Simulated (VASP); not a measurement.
# BN in VASP: notebook

Runs on BN. Level: LDA. Tasks: single point.

Program: VASP 6.6.1. These are calculated values, not measurements. Logs are shortened: lines on timing, memory, paths and dates and some standing lists are left out, and cuts for length are marked.

### 1 The cell of the first run

The cell holds a slab with vacuum, 2 atoms: a = 2.301 Å, b = 2.301 Å, c = 28.000 Å, α = 90.00°, β = 90.00°, γ = 120.00°.

### 2 Single point, LDA

File INCAR:

```
SYSTEM = BN
  ALGO = Normal
  DIPOL = 0.5 0.5 0.500
  EDIFF = 1E-6
  ENCUT = 520
  GGA_COMPAT = .False.
  IDIPOL = 3
  ISIF = 2
  ISMEAR = 0
  LASPH = .True.
  LCHARG = .True.
  LDIPOL = .True.
  LELF = .True.
  LREAL = .False.
  LVACPOTAV = .True.
  LVHAR = .True.
  LWAVE = .False.
  NBANDS = 11
  NELM = 120
  NELMDL = -8
  PREC = Accurate
  SIGMA = 0.02
```

File KPOINTS:

```
k-points
0
Gamma
  12 12 1
  0 0 0
```

File POSCAR:

```
BN
1.0
    2.3010000000      0.0000000000      0.0000000000
   -1.1505000000      1.9927244541      0.0000000000
    0.0000000000      0.0000000000     28.0000000000
B N
1 1
Direct
    0.3333333333      0.6666666667      0.5127500000
    0.6666666667      0.3333333333      0.4872500000
```

Potentials or basis: VASP PAW LDA potentials, release 64 (B, N).

On the command line:

```console
cat potpaw_LDA.64/B/POTCAR potpaw_LDA.64/N/POTCAR > POTCAR
mpirun -np 1 vasp_std > vasp.out
```

OUTCAR:

```text
SYSTEM = BN
   EDIFF = 1E-6
   ENCUT = 520
   ISIF = 2
   ISMEAR = 0
   LASPH = .True.
   LREAL = .False.
   NELM = 120
   NELMDL = -8
   PREC = Accurate

 ion  position               nearest neighbor table
   1  0.333  0.667  0.513-   2 1.51   2 1.51   2 1.51
   2  0.667  0.333  0.487-   1 1.51   1 1.51   1 1.51

  LATTYP: Found a hexagonal cell.
 ALAT       =     2.3010000000
 C/A-ratio  =    12.1686223381

  Lattice vectors:

 A1 = (   2.3010000000,   0.0000000000,   0.0000000000)
 A2 = (  -1.1505000000,   1.9927244541,   0.0000000000)
 A3 = (   0.0000000000,   0.0000000000,  28.0000000000)

Analysis of symmetry for initial positions (statically):
=====================================================================
 Subroutine PRICEL returns:
 Original cell was already a primitive cell.

 Routine SETGRP: Setting up the symmetry group for a
 hexagonal supercell.

 Subroutine GETGRP returns: Found  6 space group operations
 (whereof  6 operations were pure point group operations)
 out of a pool of 24 trial point group operations.

The static configuration has the point symmetry C_3v.

Analysis of symmetry for dynamics (positions and initial velocities):
=====================================================================
 Subroutine PRICEL returns:
 Original cell was already a primitive cell.

 Routine SETGRP: Setting up the symmetry group for a
 hexagonal supercell.

 Subroutine GETGRP returns: Found  6 space group operations
 (whereof  6 operations were pure point group operations)
 out of a pool of 24 trial point group operations.

The dynamic configuration has the point symmetry C_3v.

 Subroutine INISYM returns: Found  6 space group operations
 (whereof  6 operations are pure point group operations),
 and found     1 'primitive' translations

----------------------------------------------------------------------------------------

                                     Primitive cell

  volume of cell :     128.3873

  direct lattice vectors                    reciprocal lattice vectors
     2.301000000  0.000000000  0.000000000     0.434593655  0.250912764  0.000000000
    -1.150500000  1.992724454  0.000000000     0.000000000  0.501825527  0.000000000
     0.000000000  0.000000000 28.000000000     0.000000000  0.000000000  0.035714286

  length of vectors
     2.301000000  2.301000000 28.000000000     0.501825527  0.501825527  0.035714286

  position of ions in fractional coordinates (direct lattice)
     0.333333333  0.666666667  0.512750000
     0.666666667  0.333333333  0.487250000

  ion indices of the primitive-cell ions
   primitive index   ion index
                 1           1
                 2           2

----------------------------------------------------------------------------------------

 KPOINTS: k-points

Automatic generation of k-mesh.
 Grid dimensions read from file:
 generate k-points for:   12   12    1

 Generating k-lattice:

  Cartesian coordinates                     Fractional coordinates (reciprocal lattice)
     0.036216138  0.020909397  0.000000000     0.083333333 -0.000000000  0.000000000
     0.000000000  0.041818794  0.000000000     0.000000000  0.083333333  0.000000000
     0.000000000  0.000000000  0.035714286     0.000000000  0.000000000  1.000000000

  Length of vectors
     0.041818794  0.041818794  0.035714286

  Shift w.r.t. Gamma in fractional coordinates (k-lattice)
     0.000000000  0.000000000  0.000000000

 Subroutine IBZKPT returns following result:
 ===========================================

 Found     19 irreducible k-points:

 Following reciprocal coordinates:
            Coordinates               Weight
  0.000000  0.000000  0.000000      1.000000
  0.083333  0.000000  0.000000      6.000000
  0.166667  0.000000  0.000000      6.000000
  0.250000  0.000000  0.000000      6.000000
  0.333333  0.000000  0.000000      6.000000
  0.416667  0.000000  0.000000      6.000000
[... 11 lines left out ...]
  0.333333  0.250000  0.000000     12.000000
  0.333333  0.333333  0.000000      2.000000
   k-points           NKPTS =     19   k-points in BZ     NKDIM =     19   number of bands    NBANDS=     11
   number of dos      NEDOS =    301   number of ions     NIONS =      2
   total plane-waves  NPLWV =  68040
   dimension x,y,z NGX =    18 NGY =   18 NGZ =  210
   dimension x,y,z NGXF=    36 NGYF=   36 NGZF=  420
   ions per type =               1   1
   NGX,Y,Z   is equivalent  to a cutoff of  13.00, 13.00, 12.47 a.u.
   NGXF,Y,Z  is equivalent  to a cutoff of  26.01, 26.01, 24.94 a.u.
 SYSTEM =  BN
   PREC   = accura    normal or accurate (medium, high low for compatibility)
   ISTART =      0    job   : 0-new  1-cont  2-samecut
   ICHARG =      2    charge: 1-file 2-atom 10-const
   ISPIN  =      1    spin polarized calculation?
   LNONCOLLINEAR =      F non collinear calculations
   LSORBIT =      F    spin-orbit coupling
   LASPH  =      T    aspherical Exc in radial PAW
   ENCUT  =  520.0 eV  38.22 Ry    6.18 a.u.   4.28  4.28 52.06*2*pi/ulx,y,z
   NELM   =    120;   NELMIN=  2; NELMDL= -8     # of ELM steps
   EDIFF  = 0.1E-05   stopping-criterion for ELM
   LREAL  =      F    real-space projection
   EDIFFG = 0.1E-04   stopping-criterion for IOM
   NSW    =      0    number of steps for IOM
   IBRION =     -1    ionic relax: 0-MD 1-quasi-New 2-CG
   NFREE  =      0    steps in history (QN), initial steepest desc. (CG)
   ISIF   =      2    stress and relaxation
   ISYM   =      2    0-nonsym 1-usesym 2-fastsym
   POTIM  = 0.5000    time-step for ionic-motion
   TEBEG  =    0.0;   TEEND  =   0.0 temperature during run
   PSTRESS=    0.0 pullay stress
   NELECT =       8.0000    total number of electrons
   NUPDOWN=      -1.0000    fix difference up-down
   EMIN   =  10.00;   EMAX   =-10.00  energy-range for DOS
   EFERMI =   0.00;   METHOD = LEGACY
   ISMEAR =     0;   SIGMA  =   0.02  broadening in eV -4-tet -1-fermi 0-gaus
   EFERMI_NEDOS =   21; number of points for ismear=-14 and -15
   IALGO  =     38    algorithm
   IMIX   =      4    mixing-type and parameters
     AMIX     =   0.40;   BMIX     =  1.00
     AMIX_MAG =   1.60;   BMIX_MAG =  1.00
  volume/ion in A,a.u.               =      64.19       433.20
  Fermi-wavevector in a.u.,A,eV,Ry     =   0.649029  1.226487  5.731302  0.421239
  Thomas-Fermi vector in A             =   1.717853
   LORBIT       =      0    0 simple, 1 ext, 2 COOP (PROOUT), +10 PAW based schemes
   GGA     = CA    functional components
   LHFCALC =     F    Hartree Fock is set to
   AEXX    =    0.0000 exact exchange contribution
   IVDW    =     0    specifies the selected vdW correction
   LEPSILON=     F    determine dielectric tensor
   LRPA    =     F    only Hartree local field effects (RPA)
 non-spin polarized calculation
 Gauss-broadening in eV      SIGMA  =   0.02
  energy-cutoff  :      520.00
  volume of cell :      128.39
 maximum number of plane-waves:      3531
 NGX is ok and might be reduce to    18
   NGX =  9   NGY =  9   NGZ =105

 dipolmoment           0.000000      0.000000      0.000000 electrons x Angstroem

 number of electron       7.9999999 magnetization

 dipolmoment           0.000000      0.000000     -0.064203 electrons x Angstroem

 Free energy of the ion-electron system (eV)
  ---------------------------------------------------
  ext. energy  EPLUGINS =         0.00000000
  ---------------------------------------------------
  free energy    TOTEN  =       -15.02197599 eV

  energy without entropy =      -15.02168154  energy(sigma->0) =      -15.02182877

 E-fermi :  -4.1906     XC(G=0):  -1.8915

 val. band max:       -4.3061106386   @ k =   0.0833   0.0833   0.0000
 cond. band min:      -4.1769263568   @ k =   0.1667   0.0000   0.0000
 fundamental gap:      0.1291842817
 Fermi energy:        -4.1906077638

 k-point     1 :       0.0000    0.0000    0.0000
  band No.  band energies     occupation
      1     -23.8869      2.00000
      2     -12.0738      2.00000
      3      -4.9193      2.00000
      4      -3.3291      0.00000
      5      -3.3291      0.00000
      6      -0.5047      0.00000
      7       0.3068      0.00000
      8       1.1492      0.00000
      9       2.1354      0.00000
     10       2.5189      0.00000
     11       2.8691      0.00000

 k-point     2 :       0.0833    0.0000    0.0000
  band No.  band energies     occupation
      1     -23.7066      2.00000
      2     -11.8757      2.00000
      3      -4.7986      2.00000
      4      -4.0398      0.00000
      5      -3.6489      0.00000
      6      -0.2529      0.00000
      7       0.5678      0.00000
      8       1.4083      0.00000
      9       2.3942      0.00000
     10       2.7663      0.00000
     11       3.1296      0.00000

 k-point     3 :       0.1667    0.0000    0.0000
  band No.  band energies     occupation
      1     -23.1712      2.00000
      2     -11.2981      2.00000
      3      -6.0714      2.00000
      4      -4.4171      2.00000
      5      -4.1769      0.33333
      6       0.4981      0.00000
      7       1.3501      0.00000
      8       2.1842      0.00000
      9       3.1670      0.00000
     10       3.4947      0.00000
     11       3.9106      0.00000
[... 197 lines left out ...]
 k-point    18 :       0.3333    0.2500    0.0000
  band No.  band energies     occupation
      1     -18.6721      2.00000
      2     -12.8884      2.00000
      3     -10.6880      2.00000
      4      -6.3070      2.00000
      5      -2.0525      0.00000
      6       2.6313      0.00000
      7       6.3742      0.00000
      8       9.0033      0.00000
      9       9.9727      0.00000
     10      10.5050      0.00000
     11      10.8600      0.00000

 k-point    19 :       0.3333    0.3333    0.0000
  band No.  band energies     occupation
      1     -18.3146      2.00000
      2     -12.3515      2.00000
      3     -11.9757      2.00000
      4      -6.0154      2.00000
      5      -1.7858      0.00000
      6       2.0412      0.00000
      7       6.5928      0.00000
      8      10.6817      0.00000
      9      11.1764      0.00000
     10      11.9456      0.00000
     11      12.4706      0.00000

------------------------ aborting loop because EDIFF is reached ----------------------------------------

  FORCE on cell =-STRESS in cart. coord.  units (eV):
  Direction    XX          YY          ZZ          XY          YZ          ZX
  --------------------------------------------------------------------------------------
  -------------------------------------------------------------------------------------
  Total        5.3903373      5.3903373     -5.7633179      0.0000000      0.0000000      0.0000000
  in kB       67.2673976     67.2673976    -71.9219175      0.0000000      0.0000000      0.0000000
  external PRESSURE =      20.8709592 kB  Pullay stress =       0.0000000 kB

 VOLUME and BASIS-vectors are now :
 -----------------------------------------------------------------------------
  energy-cutoff  :      520.00
  volume of cell :      128.39
      direct lattice vectors                 reciprocal lattice vectors
     2.301000000  0.000000000  0.000000000     0.434593655  0.250912764  0.000000000
    -1.150500000  1.992724454  0.000000000     0.000000000  0.501825527  0.000000000
     0.000000000  0.000000000 28.000000000     0.000000000  0.000000000  0.035714286

 POSITION                                       TOTAL-FORCE (eV/Angst)
 -----------------------------------------------------------------------------------
     -0.00000      1.32848     14.35700         0.000000     -0.000000     -8.052174
      1.15050      0.66424     13.64300         0.000000      0.000000      8.052174
 -----------------------------------------------------------------------------------
    total drift:                               -0.000000     -0.000000      0.000055

  FREE ENERGIE OF THE ION-ELECTRON SYSTEM (eV)
  ---------------------------------------------------
  free  energy   TOTEN  =       -15.0219759927 eV

  energy  without entropy=      -15.0216815406  energy(sigma->0) =      -15.02182877

 vacuum level on the upper side and lower side of the slab         0.009         2.542
```

Run time: 39 s. Hardware: 1 thread of Intel Xeon Platinum 8375C at 2.90GHz (Ice Lake), shared host; peak memory 0.2 GiB.

Results:

```
Free energy            : -15.0220 eV
Largest force          : 8.052 eV/Å
Band gap on the k mesh : zero (band 4 reaches -3.33 eV, above the bottom of band 5 at -4.31 eV)
```

Forces in eV/Å, atoms in the order of the input:
```
B    0.000  0.000 -8.052
N    0.000  0.000  8.052
```

Levels at points of the mesh, in eV from the Fermi level:
| k point | band 2 | band 3 | band 4 | band 5 | band 6 | band 7 |
| --- | --- | --- | --- | --- | --- | --- |
| (0.00, 0.00, 0.00) | -7.88 | -0.73 | 0.86 | 0.86 | 3.69 | 4.50 |
| (0.50, 0.00, 0.00) | -9.99 | -2.61 | -2.51 | 1.04 | 6.97 | 11.83 |

### 3 Single point, LDA

File INCAR:

```
PREC     = Accurate       # precision mode
ENCUT    = 520            # plane-wave cutoff, eV
EDIFF    = 1E-6           # SCF threshold, eV
ISMEAR   = 0              # smearing method
SIGMA    = 0.02           # smearing width, eV
LREAL    = False          # projectors in reciprocal space
LASPH    = True           # aspherical terms in the spheres
NELM     = 120            # most SCF steps
ALGO     = Normal         # electronic algorithm
ISIF     = 2              # what is computed and relaxed
LWAVE    = False          # write WAVECAR
LCHARG   = True           # write CHGCAR
LDIPOL   = True         
IDIPOL   = 3            
DIPOL    = 0.5 0.5 0.500
LELF     = True           # ELF
LVHAR    = True         
LVACPOTAV= True         
NBANDS   = 11             # bands
GGA_COMPAT= False        
NELMDL   = -8
```

File KPOINTS:

```
Automatic mesh
0
Gamma
  12 12 1
```

File POSCAR:

```
BN
1.0
    2.3010000000      0.0000000000      0.0000000000
   -1.1505000000      1.9927244541      0.0000000000
    0.0000000000      0.0000000000     28.0000000000
B N
1 1
Direct
    0.3333333333      0.6666666667      0.5178571429
    0.6666666667      0.3333333333      0.4821428571
```

Potentials or basis: VASP PAW LDA potentials, release 64 (B, N).

On the command line:

```console
cat potpaw_LDA.64/B/POTCAR potpaw_LDA.64/N/POTCAR > POTCAR
mpirun -np 1 vasp_std > vasp.out
```

It took 40 s on 1 thread of Intel Xeon Platinum 8375C at 2.90GHz (Ice Lake), shared host; peak memory 0.2 GiB.

The run converged. Its results:

| Item | Value |
| --- | --- |
| Free energy | -12.9971 eV |
| Largest force | 5.955 eV/Å |
| Band gap on the k mesh | zero (band 4 reaches -3.02 eV, above the bottom of band 5 at -5.15 eV) |

Forces on the atoms (eV/Å):
```
B    0.000  0.000 -5.955
N    0.000  0.000  5.955
```

Levels at points of the mesh, in eV from the Fermi level:
| k point | band 2 | band 3 | band 4 | band 5 | band 6 | band 7 |
| --- | --- | --- | --- | --- | --- | --- |
| (0.00, 0.00, 0.00) | -8.14 | -2.11 | 2.04 | 2.04 | 4.63 | 5.57 |
| (0.50, 0.00, 0.00) | -9.15 | -3.05 | -0.95 | 0.41 | 4.63 | 10.26 |
